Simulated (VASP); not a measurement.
Here is a VASP 6.6.1 calculation.

INCAR

```
ALGO = Fast
EDIFF = 1E-6
ENCUT = 520
GGA = PS
ISIF = 2
ISMEAR = 0
LASPH = T
LCHARG = F
LREAL = F
LWAVE = F
NBANDS = 32
NELM = 80
PREC = Accurate
SIGMA = 0.1
```

The input KPOINTS:

```
k-points
0
Gamma
  8 8 6
```

POSCAR

```
AlNi2
1.0
    3.8833997290      0.0035951518      0.0418942255
   -1.9385863717      3.3884637583     -0.0471705976
    0.0517010489     -0.0373684394      4.8005580549
Al Ni
2 4
Direct
    0.2941537104      0.6632884256      0.2007235568
    0.6449110229      0.3381219655      0.7998074840
    0.3446027989      0.6667203775      0.6613333698
    0.6806524236      0.3508336496      0.3190820269
    0.0036351624      0.0115259456      0.5067817283
   -0.0113019179     -0.0137502413      0.0178130097
```

Potentials or basis: VASP PAW PBE potentials, release 64 (Al, Ni).

Command:

```bash
$ cat potpaw_PBE.64/Al/POTCAR potpaw_PBE.64/Ni/POTCAR > POTCAR
$ mpirun -np 1 vasp_std > vasp.out
```

Q: Predict the pressure.

A: 16.6 GPa.

Q: What does it give for the band gap on the k mesh?

A: Zero (band 23 reaches 14.82 eV, above the bottom of band 24 at 10.44 eV).

Forces on the atoms (eV/Å):
```
Al   2.073  0.640 -1.456
Al   1.065 -0.409  0.892
Ni  -0.996  0.443  1.486
Ni  -1.564 -0.914 -0.309
Ni   0.082 -0.179  0.202
Ni  -0.660  0.419 -0.815
```

Caveat: the cell differs from its parent crystal (atoms moved at random and the cell strained at random); the PAW data sets were made with another functional, which shifts forces and pressure a little. Spin polarisation is off, so any magnetic state and its effect on volume and gap are missing.

The PBEsol single point behind this (6 atoms in its input) needed 12 min (wall time) on one MPI rank of AMD EPYC 7R43 (Zen 3). The host was shared with other jobs.
